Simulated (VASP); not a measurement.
Mg2CdN2: single point with PBEsol

Crystal: Mg2CdN2.

```
CELL_PARAMETERS angstrom
3.55288 0.00000 0.00000
-1.77644 3.07689 0.00000
0.00000 0.00000 5.98383
ATOMIC_POSITIONS crystal
Mg 0.66667 0.33333 0.15344
Mg 0.33333 0.66667 0.84656
Cd 0.00000 0.00000 0.50000
N 0.66667 0.33333 0.77223
N 0.33333 0.66667 0.22777
```

```yaml
Program: VASP 6.6.1
Task: single point
Functional: PBEsol
Potentials_or_basis: VASP PAW PBE potentials, release 64 (Mg, Cd, N)
Cutoff: 600 eV
k_mesh: 6 × 6 × 4
Occupations: gaussian, width 0.1 eV
Spin: no spin polarisation
```

The pressure is -4.0 GPa, the largest force is 0.089 eV/Å and the band gap on the k mesh is 0.33 eV (least direct gap 0.65 eV).

Forces in eV/Å, atoms in the order of the input:
```
Mg   0.000  0.000  0.086
Mg   0.000  0.000 -0.086
Cd   0.000  0.000  0.000
N    0.000  0.000 -0.089
N    0.000  0.000  0.089
```

Stress tensor (GPa, compression positive):
```
-3.88  0.00  0.00
 0.00 -3.88  0.00
 0.00  0.00 -4.21
```

Levels at points of the mesh, in eV from the valence-band top:
| k point | band 10 | band 11 | band 12 | band 13 | band 14 | band 15 | band 16 | band 17 |
| --- | --- | --- | --- | --- | --- | --- | --- | --- |
| (0.00, 0.00, 0.00) | -0.34 | -0.34 | -0.32 | -0.32 | 0.33 | 4.19 | 6.88 | 8.98 |
| (0.50, 0.00, 0.00) | -2.38 | -1.45 | -0.95 | -0.16 | 3.51 | 3.99 | 4.96 | 7.10 |
| (0.00, 0.00, 0.50) | -0.57 | -0.57 | -0.06 | -0.06 | 2.94 | 2.99 | 7.63 | 8.90 |
| (0.50, 0.00, 0.50) | -1.27 | -0.95 | -0.78 | -0.55 | 2.86 | 3.02 | 6.57 | 7.56 |

Wall time 30 s on 1 thread of Intel Xeon 8481C (shared host), peak memory 0.21 GiB.

Caveat: the cell stands under tension; semilocal functionals underestimate gaps, and a narrow one can read as zero; the PAW data sets were made with another functional, which shifts forces and pressure a little. A k mesh can miss the band edges.
